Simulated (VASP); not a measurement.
# KSr2HfO6 (a cell with a defect): single point with PBEsol

System: KSr2HfO6 (a cell with a defect).

```
Sr K Hf O
1.0
     8.21113    0.00000    0.00000
     0.00000    4.10557    0.00000
     0.00000    0.00000    4.10557
Sr K Hf O
2 1 1 6
Direct
  0.99581 0.00663 0.00974
  0.49885 0.99986 0.00698
  0.25083 0.49689 0.51290
  0.75503 0.48257 0.50256
  0.24182 0.49290 0.98959
  0.75298 0.50854 0.00237
  0.99928 0.51407 0.51189
  0.49346 0.49542 0.49466
  0.24755 0.00607 0.50373
  0.74749 0.00803 0.49507
```

```yaml
Program: VASP 6.6.1
Task: single point
Functional: PBEsol
Potentials_or_basis: VASP PAW PBE potentials, release 64 (Sr_sv, K_sv, Hf_pv, O)
Cutoff: 520 eV
k_mesh: 2 × 2 × 2, shifted
Occupations: fermi-dirac, width 0.05 eV
Spin: no spin polarisation
```

```
Largest force : 8.724 eV/Å
```

Forces on the atoms (eV/Å):
```
Sr   3.664 -0.166 -0.031
Sr  -3.378 -0.043  0.112
K   -0.933  1.207 -2.810
Hf  -0.952  1.877 -0.041
O   -0.549 -0.111  3.267
O   -0.025 -0.294 -0.006
O   -6.612  0.145 -0.150
O    8.721  0.172 -0.166
O   -0.149 -1.290 -0.251
O    0.213 -1.495  0.076
```

Levels at points of the mesh, in eV from the Fermi level:
| k point | band 37 | band 38 | band 39 | band 40 | band 41 | band 42 |
| --- | --- | --- | --- | --- | --- | --- |
| (0.25, 0.25, 0.25) | -1.63 | -0.29 | -0.17 | 0.18 | 0.91 | 1.02 |

Run time: 60 s on 1 thread of Intel Xeon 8481C, with other jobs on the host, peak memory 0.25 GiB.

Caveat: the k points lie up to 0.77 Å⁻¹ apart; the cell carries a net charge on a neutralising background, which shifts energy and pressure; the cell is charged against a uniform background, so pressure and absolute levels hang on convention; the PAW data sets were made with another functional, which shifts forces and pressure a little; spin-orbit coupling is left out, which moves the levels of the heavy elements.
